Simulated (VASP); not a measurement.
Wanted: the native input for a VASP 6.6.1 run.

* Task: relaxation of cell and atoms
* Functional: PBEsol
* Potentials or basis: VASP PAW PBE potentials, release 64 (Na_pv, Cl)
* Cutoff: 500 eV
* k mesh: 8 × 8 × 8
* Occupations: gaussian, width 0.02 eV
* Spin: no spin polarisation
* Dipole correction: no
* Further INCAR settings: ALGO = Normal; EDIFF = 1e-07; IBRION = 2; EDIFFG = -0.002; NSW = 100; ISIF = 3

The structure of NaCl lies in POSCAR:

```
NaCl
1.0
    0.0000000000      2.8000000000      2.8000000000
    2.8000000000      0.0000000000      2.8000000000
    2.8000000000      2.8000000000      0.0000000000
Na Cl
1 1
Direct
    0.0000000000      0.0000000000      0.0000000000
    0.5000000000      0.5000000000      0.5000000000
```

The input as run:

INCAR

```
ALGO     = Normal         # electronic algorithm
EDIFF    = 1E-7           # SCF threshold, eV
EDIFFG   = -0.002         # ionic threshold
ENCUT    = 500            # plane-wave cutoff, eV
GGA      = PS             # functional
GGA_COMPAT= F            
IBRION   = 2              # ionic algorithm
ISIF     = 3              # what is computed and relaxed
ISMEAR   = 0              # smearing method
LASPH    = T              # aspherical terms in the spheres
LCHARG   = F              # write CHGCAR
LREAL    = F              # projectors in reciprocal space
LWAVE    = F              # write WAVECAR
NELM     = 120            # most SCF steps
NELMIN   = 4            
NSW      = 100            # ionic steps
PREC     = Accurate       # precision mode
SIGMA    = 0.02           # smearing width, eV
```

KPOINTS

```
k-points
0
Gamma
  8 8 8
```

Potentials or basis: VASP PAW PBE potentials, release 64 (Na_pv, Cl).

Command:

```sh
$ cat potpaw_PBE.64/Na_pv/POTCAR potpaw_PBE.64/Cl/POTCAR > POTCAR
$ mpirun -np 1 vasp_std > vasp.out
```

It gave:

* Relaxed volume: 21.96 Å³/atom
* Relaxed cell: a = 3.960 Å, b = 3.960 Å, c = 3.960 Å, α = 60.00°, β = 60.00°, γ = 60.00°
* Space group after relaxing (to 0.1 Å): Fm-3m (No. 225)
* Energy gained by relaxing: 0.0 meV/atom
* Ionic steps: 2
* Pressure after relaxing: 0.0 GPa
* Band gap on the k mesh: 5.01 eV

Caveat: the PAW data sets were made with another functional, which shifts forces and pressure a little.

Run time: 24 s on 1 thread of Intel(R) Xeon(R) Processor (Emerald Rapids), with other jobs on the host, peak memory 0.16 GiB.
